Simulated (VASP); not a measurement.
# Ba in VASP: further runs

Ba is run at these levels: PBE; tasks: single point.

All numbers are computed with VASP 6.6.1; they aren't measurements. Logs are shortened: lines on timing, memory, paths and dates and some standing lists are left out, and cuts for length are marked.

### 1 The cell of the first run

Symmetry: Cmcm, No. 63, orthorhombic system. The conventional cell has a = 7.231 Å, b = 5.067 Å, c = 7.238 Å, α = 90.00°, β = 90.00°, γ = 90.00°. Within 5.8 Å of Ba (site symmetry m2m) lie 14 Ba at 4.40 to 5.12 Å.

### 2 Single point, PBE

Contents of INCAR:

```
SYSTEM = Ba
PREC = Accurate
ENCUT = 520
EDIFF = 1E-7
ISMEAR = -1
SIGMA = 0.05
LREAL = .False.
LASPH = .True.
NELM = 80
ALGO = Normal
ISIF = 2
LWAVE = .False.
LCHARG = .False.
GGA = PE
NBANDS = 17
```

Contents of KPOINTS:

```
Automatic mesh
0
Gamma
  7 7 4
  0 0 0
```

Contents of POSCAR:

```
Ba
1.0
    3.6155610042     -2.5335729557      0.0000000000
    3.6155610042      2.5335729557      0.0000000000
    0.0000000000      0.0000000000      7.2376627610
Ba
2
Direct
    0.2532260300      0.7467739700      0.7500000000
    0.7467739700      0.2532260300      0.2500000000
```

Potentials or basis: VASP PAW PBE potentials, release 64 (Ba_sv).

Launch:

```bash
$ cat potpaw_PBE.64/Ba_sv/POTCAR > POTCAR
$ mpirun -np 1 vasp_std > vasp.out
```

OUTCAR:

```text
SYSTEM = Ba
   PREC = Accurate
   ENCUT = 520
   EDIFF = 1E-7
   ISMEAR = -1
   LREAL = .False.
   LASPH = .True.
   NELM = 80
   ISIF = 2
   GGA = PE

 ion  position               nearest neighbor table
   1  0.253  0.747  0.750-   2 4.40   2 4.40   2 4.44   2 4.44
   2  0.747  0.253  0.250-   1 4.40   1 4.40   1 4.44   1 4.44

  LATTYP: Found a base centered orthorhombic cell.
 ALAT       =     5.0671459114
 B/A-ratio  =     1.4270601508
 C/A-ratio  =     1.4283509667

  Lattice vectors:

 A1 = (  -3.6155610042,  -2.5335729557,   0.0000000000)
 A2 = (   3.6155610042,  -2.5335729557,   0.0000000000)
 A3 = (   0.0000000000,   0.0000000000,   7.2376627610)

Analysis of symmetry for initial positions (statically):
=====================================================================
 Subroutine PRICEL returns:
 Original cell was already a primitive cell.

 Routine SETGRP: Setting up the symmetry group for a
 base centered orthorhombic supercell.

 Subroutine GETGRP returns: Found  8 space group operations
 (whereof  4 operations were pure point group operations)
 out of a pool of  8 trial point group operations.

The static configuration has the point symmetry C_2h.
 The point group associated with its full space group is D_2h.

Analysis of symmetry for dynamics (positions and initial velocities):
=====================================================================
 Subroutine PRICEL returns:
 Original cell was already a primitive cell.

 Routine SETGRP: Setting up the symmetry group for a
 base centered orthorhombic supercell.

 Subroutine GETGRP returns: Found  8 space group operations
 (whereof  4 operations were pure point group operations)
 out of a pool of  8 trial point group operations.

The dynamic configuration has the point symmetry C_2h.
 The point group associated with its full space group is D_2h.

 Subroutine INISYM returns: Found  8 space group operations
 (whereof  4 operations are pure point group operations),
 and found     1 'primitive' translations

----------------------------------------------------------------------------------------

                                     Primitive cell

  volume of cell :     132.5981

  direct lattice vectors                    reciprocal lattice vectors
     3.615561004 -2.533572956  0.000000000     0.138291125 -0.197349754  0.000000000
     3.615561004  2.533572956  0.000000000     0.138291125  0.197349754  0.000000000
     0.000000000  0.000000000  7.237662761     0.000000000  0.000000000  0.138166150

  length of vectors
     4.414892218  4.414892218  7.237662761     0.240980001  0.240980001  0.138166150

  position of ions in fractional coordinates (direct lattice)
     0.253226030  0.746773970  0.750000000
     0.746773970  0.253226030  0.250000000

  ion indices of the primitive-cell ions
   primitive index   ion index
                 1           1
                 2           2

----------------------------------------------------------------------------------------

 KPOINTS: Automatic mesh

Automatic generation of k-mesh.
 Grid dimensions read from file:
 generate k-points for:    7    7    4

 Generating k-lattice:

  Cartesian coordinates                     Fractional coordinates (reciprocal lattice)
     0.019755875 -0.028192822  0.000000000     0.142857143  0.000000000  0.000000000
     0.019755875  0.028192822  0.000000000     0.000000000  0.142857143  0.000000000
     0.000000000  0.000000000  0.034541538     0.000000000  0.000000000  0.250000000

  Length of vectors
     0.034425714  0.034425714  0.034541538

  Shift w.r.t. Gamma in fractional coordinates (k-lattice)
     0.000000000  0.000000000  0.000000000

 Subroutine IBZKPT returns following result:
 ===========================================

 Found     48 irreducible k-points:

 Following reciprocal coordinates:
            Coordinates               Weight
  0.000000  0.000000  0.000000      1.000000
  0.142857 -0.000000  0.000000      4.000000
  0.285714  0.000000  0.000000      4.000000
  0.428571  0.000000  0.000000      4.000000
  0.142857  0.142857  0.000000      2.000000
  0.285714  0.142857  0.000000      4.000000
[... 16 lines left out ...]
  0.428571  0.142857  0.250000      8.000000
 -0.428571  0.142857  0.250000      8.000000
 [... further k-points ...]
   k-points           NKPTS =     48   k-points in BZ     NKDIM =     48   number of bands    NBANDS=     17
   number of dos      NEDOS =    301   number of ions     NIONS =      2
   total plane-waves  NPLWV =  69984
   dimension x,y,z NGX =    36 NGY =   36 NGZ =   54
   dimension x,y,z NGXF=    72 NGYF=   72 NGZF=  108
   ions per type =               2
   NGX,Y,Z   is equivalent  to a cutoff of  13.56, 13.56, 12.40 a.u.
   NGXF,Y,Z  is equivalent  to a cutoff of  27.11, 27.11, 24.81 a.u.
 SYSTEM =  Ba
   PREC   = accura    normal or accurate (medium, high low for compatibility)
   ISTART =      0    job   : 0-new  1-cont  2-samecut
   ICHARG =      2    charge: 1-file 2-atom 10-const
   ISPIN  =      1    spin polarized calculation?
   LNONCOLLINEAR =      F non collinear calculations
   LSORBIT =      F    spin-orbit coupling
   LASPH  =      T    aspherical Exc in radial PAW
   ENCUT  =  520.0 eV  38.22 Ry    6.18 a.u.   8.21  8.21 13.46*2*pi/ulx,y,z
   NELM   =     80;   NELMIN=  2; NELMDL= -5     # of ELM steps
   EDIFF  = 0.1E-06   stopping-criterion for ELM
   LREAL  =      F    real-space projection
   EDIFFG = 0.1E-05   stopping-criterion for IOM
   NSW    =      0    number of steps for IOM
   IBRION =     -1    ionic relax: 0-MD 1-quasi-New 2-CG
   NFREE  =      0    steps in history (QN), initial steepest desc. (CG)
   ISIF   =      2    stress and relaxation
   ISYM   =      2    0-nonsym 1-usesym 2-fastsym
   POTIM  = 0.5000    time-step for ionic-motion
   TEBEG  =    0.0;   TEEND  =   0.0 temperature during run
   PSTRESS=    0.0 pullay stress
   NELECT =      20.0000    total number of electrons
   NUPDOWN=      -1.0000    fix difference up-down
   EMIN   =  10.00;   EMAX   =-10.00  energy-range for DOS
   EFERMI =   0.00;   METHOD = LEGACY
   ISMEAR =    -1;   SIGMA  =   0.05  broadening in eV -4-tet -1-fermi 0-gaus
   EFERMI_NEDOS =   21; number of points for ismear=-14 and -15
   IALGO  =     38    algorithm
   IMIX   =      4    mixing-type and parameters
     AMIX     =   0.40;   BMIX     =  1.00
     AMIX_MAG =   1.60;   BMIX_MAG =  1.00
  volume/ion in A,a.u.               =      66.30       447.41
  Fermi-wavevector in a.u.,A,eV,Ry     =   0.871443  1.646789 10.332441  0.759413
  Thomas-Fermi vector in A             =   1.990551
   LORBIT       =      0    0 simple, 1 ext, 2 COOP (PROOUT), +10 PAW based schemes
   GGA     = PE    functional components
   LHFCALC =     F    Hartree Fock is set to
   AEXX    =    0.0000 exact exchange contribution
   IVDW    =     0    specifies the selected vdW correction
   LEPSILON=     F    determine dielectric tensor
   LRPA    =     F    only Hartree local field effects (RPA)
 non-spin polarized calculation
  energy-cutoff  :      520.00
  volume of cell :      132.60
 maximum number of plane-waves:      3596
 NGX is ok and might be reduce to    36

 number of electron      19.9999998 magnetization

 Free energy of the ion-electron system (eV)
  ---------------------------------------------------
  ext. energy  EPLUGINS =         0.00000000
  ---------------------------------------------------
  free energy    TOTEN  =        -3.81889069 eV

  energy without entropy =       -3.79802219  energy(sigma->0) =       -3.80845644

 E-fermi :   1.4637     XC(G=0):  -7.2487

 val. band max:        1.4542343718   @ k =  -0.4286   0.4286   0.5000
 cond. band min:       1.4665610953   @ k =   0.4286   0.2857   0.2500
 fundamental gap:      0.0123267235
 Fermi energy:         1.4637465311

 k-point     1 :       0.0000    0.0000    0.0000
  band No.  band energies     occupation
      1     -27.4934      2.00000
      2     -27.4591      2.00000
      3     -12.8578      2.00000
      4     -12.5915      2.00000
      5     -12.4692      2.00000
      6     -12.4690      2.00000
[... 9 lines left out ...]
     16       4.4924      0.00000
     17       4.5545      0.00000

 k-point     2 :       0.1429   -0.0000    0.0000
  band No.  band energies     occupation
      1     -27.4884      2.00000
      2     -27.4575      2.00000
      3     -12.8330      2.00000
      4     -12.6180      2.00000
      5     -12.5284      2.00000
      6     -12.4946      2.00000
[... 9 lines left out ...]
     16       4.3192      0.00000
     17       4.3791      0.00000

 k-point     3 :       0.2857    0.0000    0.0000
  band No.  band energies     occupation
      1     -27.4763      2.00000
      2     -27.4548      2.00000
      3     -12.7664      2.00000
      4     -12.7061      2.00000
      5     -12.6606      2.00000
      6     -12.5222      2.00000
[... 9 lines left out ...]
     16       4.3370      0.00000
     17       4.7219      0.00000

 k-point     4 :       0.4286    0.0000    0.0000
  band No.  band energies     occupation
      1     -27.4635      2.00000
      2     -27.4557      2.00000
      3     -12.7821      2.00000
      4     -12.7678      2.00000
      5     -12.6780      2.00000
      6     -12.5893      2.00000
[... 9 lines left out ...]
     16       4.5824      0.00000
     17       4.9733      0.00000
[... 343 lines left out ...]
      1     -27.4737      2.00000
      2     -27.4538      2.00000
      3     -12.7756      2.00000
      4     -12.6696      2.00000
      5     -12.6548      2.00000
      6     -12.5515      2.00000
[... 9 lines left out ...]
     16       3.9049      0.00000
     17       4.3568      0.00000

 k-point    23 :       0.4286    0.1429    0.2500
  band No.  band energies     occupation
      1     -27.4639      2.00000
      2     -27.4512      2.00000
      3     -12.8124      2.00000
      4     -12.7766      2.00000
      5     -12.6577      2.00000
      6     -12.5832      2.00000
[... 9 lines left out ...]
     16       4.4200      0.00000
     17       5.0055      0.00000

 k-point    24 :      -0.4286    0.1429    0.2500
  band No.  band energies     occupation
      1     -27.4583      2.00000
      2     -27.4552      2.00000
      3     -12.8127      2.00000
      4     -12.8049      2.00000
      5     -12.6258      2.00000
      6     -12.6181      2.00000
[... 9 lines left out ...]
     16       4.7681      0.00000
     17       5.1206      0.00000

 [... further k-points ...]

------------------------ aborting loop because EDIFF is reached ----------------------------------------

  FORCE on cell =-STRESS in cart. coord.  units (eV):
  Direction    XX          YY          ZZ          XY          YZ          ZX
  --------------------------------------------------------------------------------------
  -------------------------------------------------------------------------------------
  Total       -0.2336777     -0.2303916     -0.2968335      0.0000000      0.0000000      0.0000000
  in kB       -2.8235165     -2.7838110     -3.5866252      0.0000000      0.0000000      0.0000000
  external PRESSURE =      -3.0646509 kB  Pullay stress =       0.0000000 kB

 VOLUME and BASIS-vectors are now :
 -----------------------------------------------------------------------------
  energy-cutoff  :      520.00
  volume of cell :      132.60
      direct lattice vectors                 reciprocal lattice vectors
     3.615561004 -2.533572956  0.000000000     0.138291125 -0.197349754  0.000000000
     3.615561004  2.533572956  0.000000000     0.138291125  0.197349754  0.000000000
     0.000000000  0.000000000  7.237662761     0.000000000  0.000000000  0.138166150

 POSITION                                       TOTAL-FORCE (eV/Angst)
 -----------------------------------------------------------------------------------
      3.61556      1.25044      5.42825         0.000000      0.021893     -0.000000
      3.61556     -1.25044      1.80942         0.000000     -0.021893      0.000000
 -----------------------------------------------------------------------------------
    total drift:                                0.000000      0.000000     -0.000000

  FREE ENERGIE OF THE ION-ELECTRON SYSTEM (eV)
  ---------------------------------------------------
  free  energy   TOTEN  =        -3.8188906911 eV

  energy  without entropy=       -3.7980221905  energy(sigma->0) =       -3.80845644
```

Wall time 54 s (1 thread of AMD EPYC 9R45 (Zen 5), shared host); peak memory 0.26 GiB.

What came out:

* Free energy: -3.8189 eV
* Pressure: -0.3 GPa
* Largest force: 0.022 eV/Å
* Band gap on the k mesh: zero (bands 10 and 11 overlap by 0.81 eV)

Forces on the atoms (eV/Å):
```
Ba   0.000  0.022  0.000
Ba   0.000 -0.022  0.000
```

Levels at points of the mesh, in eV from the Fermi level:
```csv
k point,band 6,band 7,band 8,band 9,band 10,band 11,band 12,band 13,band 14,band 15
"(0.00, 0.00, 0.00)",-13.93,-13.93,-13.93,-2.71,-0.85,0.75,1.10,1.75,1.80,1.81
"(0.00, 0.00, 0.50)",-13.99,-13.93,-13.93,-1.75,-1.75,1.13,1.13,1.19,1.19,2.85
```

Caveat: spin-orbit coupling is left out, which moves the levels of the heavy elements.

### 3 Single point, PBE

This run uses another cell than the first one, of 67.60 Å³/atom.

Contents of INCAR:

```
SYSTEM = Ba
ALGO     = Normal         ! electronic algorithm
EDIFF    = 1E-7           ! SCF threshold, eV
ENCUT    = 520            ! plane-wave cutoff, eV
GGA      = PE             ! functional
ISIF     = 2              ! what is computed and relaxed
ISMEAR   = -1             ! smearing method
LASPH    = .True.         ! aspherical terms in the spheres
LCHARG   = .True.         ! write CHGCAR
LELF     = .True.         ! ELF
LREAL    = .False.        ! projectors in reciprocal space
LVHAR    = .True.       
LWAVE    = .False.        ! write WAVECAR
NBANDS   = 17             ! bands
NELM     = 60             ! most SCF steps
PREC     = Accurate       ! precision mode
SIGMA    = 0.05           ! smearing width, eV
```

Contents of KPOINTS:

```
k-points
0
Gamma
  7 7 4
  0 0 0
```

Contents of POSCAR:

```
Ba
1.0
    3.6390393309     -2.5500251891      0.0000000000
    3.6390393309      2.5500251891      0.0000000000
    0.0000000000      0.0000000000      7.2846618880
Ba
2
Direct
    0.2532260300      0.7467739700      0.7500000000
    0.7467739700      0.2532260300      0.2500000000
```

Potentials or basis: VASP PAW PBE potentials, release 64 (Ba_sv).

Launch:

```bash
$ cat potpaw_PBE.64/Ba_sv/POTCAR > POTCAR
$ mpirun -np 1 vasp_std > vasp.out
```

Run time: 68 s. Hardware: 1 thread of AMD EPYC 9R45 (Zen 5), shared host; peak memory 0.27 GiB.

Results (log left out):

- Free energy: -3.8127 eV
- Pressure: -0.5 GPa
- Largest force: 0.022 eV/Å
- Band gap on the k mesh: zero (bands 10 and 11 overlap by 0.77 eV)

Forces on the atoms (eV/Å):
```
Ba   0.000  0.022  0.000
Ba   0.000 -0.022  0.000
```

Stress tensor (GPa, compression positive):
```
-0.43  0.00  0.00
 0.00 -0.43  0.00
 0.00  0.00 -0.51
```

Levels at points of the mesh, in eV from the Fermi level:
```
           k point  band 8  band 9  band 10  band 11  band 12  band 13
(0.00, 0.00, 0.00)  -13.98   -2.70    -0.84     0.75     1.05     1.73
(0.00, 0.00, 0.50)  -13.98   -1.75    -1.75     1.11     1.11     1.18
```

Caveat: spin-orbit coupling is left out, which moves the levels of the heavy elements.

### 4 Single point, PBE

This run uses another cell than the first one, of 68.90 Å³/atom.

Contents of INCAR:

```
PREC = Accurate
ENCUT = 520
EDIFF = 1E-6
ISMEAR = -1
SIGMA = 0.05
LREAL = False
LASPH = True
NELM = 100
ALGO = Fast
ISIF = 2
LWAVE = False
LCHARG = False
GGA = PE
NBANDS = 17
```

Contents of KPOINTS:

```
regular mesh
0
Gamma
  7 7 4
```

Contents of POSCAR:

```
Ba
1.0
    3.6622185503     -2.5662678257      0.0000000000
    3.6622185503      2.5662678257      0.0000000000
    0.0000000000      0.0000000000      7.3310622593
Ba
2
Direct
    0.2532260300      0.7467739700      0.7500000000
    0.7467739700      0.2532260300      0.2500000000
```

Launch:

```bash
$ cat potpaw_PBE.64/Ba_sv/POTCAR > POTCAR
$ mpirun -np 1 vasp_std > vasp.out
```

It took 53 s on 1 thread of AMD EPYC 9R45 (Zen 5), shared host; peak memory 0.27 GiB.

It converged, with:

- Free energy: -3.8043 eV
- Pressure: -0.6 GPa
- Largest force: 0.022 eV/Å
- Band gap on the k mesh: zero (bands 10 and 11 overlap by 0.74 eV)

Forces on the atoms (eV/Å):
```
Ba   0.000  0.022  0.000
Ba   0.000 -0.022  0.000
```

Stress tensor (GPa, compression positive):
```
-0.57  0.00  0.00
 0.00 -0.57  0.00
 0.00  0.00 -0.65
```

Levels at points of the mesh, in eV from the Fermi level:
```
           k point  band 7  band 8  band 9  band 10  band 11  band 12  band 13  band 14
(0.00, 0.00, 0.00)  -14.02  -14.02   -2.69    -0.83     0.74     0.99     1.70     1.75
(0.00, 0.00, 0.50)  -14.02  -14.02   -1.76    -1.76     1.10     1.10     1.17     1.17
```

Caveat: spin-orbit coupling is left out, which moves the levels of the heavy elements.

### 5 Single point, PBE (atoms moved at random)

Contents of INCAR:

```
SYSTEM = Ba
ALGO = Fast ; EDIFF = 1E-6
ENCUT = 520 ; GGA = PE
ISIF = 2 ; ISMEAR = -1
LASPH = .TRUE. ; LCHARG = .FALSE.
LREAL = .FALSE. ; LWAVE = .FALSE.
NBANDS = 17 ; NELM = 100
PREC = Accurate ; SIGMA = 0.05
```

Contents of KPOINTS:

```
k-points
0
G
  7 7 4
  0 0 0
```

Contents of POSCAR:

```
Ba
1.0
    3.5917737300     -2.5169042300      0.0000000000
    3.5917737300      2.5169042300      0.0000000000
    0.0000000000      0.0000000000      7.1900451800
Ba
2
Direct
    0.2519640000      0.7543750000      0.7486400000
    0.7563350000      0.2521540000      0.2509770000
```

Launch:

```bash
$ cat potpaw_PBE.64/Ba_sv/POTCAR > POTCAR
$ mpirun -np 1 vasp_std > vasp.out
```

Wall time 1.7 min (1 thread of AMD EPYC 9R45 (Zen 5), shared host); peak memory 0.33 GiB.

It converged, with:

```
Free energy            : -3.8226 eV
Pressure               : -0.1 GPa
Largest force          : 0.025 eV/Å
Band gap on the k mesh : zero (bands 10 and 11 overlap by 0.85 eV)
```

Forces on the atoms (eV/Å):
```
Ba   0.001 -0.011  0.022
Ba  -0.001  0.011 -0.022
```

Stress tensor (GPa, compression positive):
```
-0.13  0.00  0.00
 0.00 -0.12  0.00
 0.00  0.00 -0.20
```

Levels at points of the mesh, in eV from the Fermi level:
```tsv
k point	band 6	band 7	band 8	band 9	band 10	band 11	band 12	band 13	band 14	band 15
(0.00, 0.00, 0.00)	-13.89	-13.89	-13.88	-2.72	-0.86	0.75	1.15	1.78	1.83	1.84
(0.00, 0.00, 0.50)	-13.95	-13.89	-13.89	-1.74	-1.74	1.12	1.17	1.19	1.22	2.89
```

Caveat: the cell differs from its parent crystal (atoms moved at random); spin-orbit coupling is left out, which moves the levels of the heavy elements.

### 6 Summary

```tsv
cell	gap on the mesh (eV)	pressure (GPa)	largest force (eV/Å)
a = 4.415, b = 4.415, c = 7.238 Å, angles 90.0, 90.0, 70.0°, 2 atoms, atomic positions A	none	-0.3	0.02
a = 4.444, b = 4.444, c = 7.285 Å, angles 90.0, 90.0, 70.0°, 2 atoms, atomic positions A	none	-0.5	0.02
a = 4.472, b = 4.472, c = 7.331 Å, angles 90.0, 90.0, 70.0°, 2 atoms, atomic positions A	none	-0.6	0.02
a = 4.386, b = 4.386, c = 7.190 Å, angles 90.0, 90.0, 70.0°, 2 atoms, atomic positions B	none	-0.1	0.02
```

Alike in all rows: task single point; level PBE; potentials or basis VASP PAW PBE potentials, release 64 (Ba_sv); no spin polarisation; k mesh 7 × 7 × 4; cutoff (eV) 520; smearing fermi-dirac 0.05 eV.

Caveats: spin-orbit coupling is left out, which moves the levels of the heavy elements.

Total energies depend on the potentials used, so only differences within one code and one set of settings carry meaning.
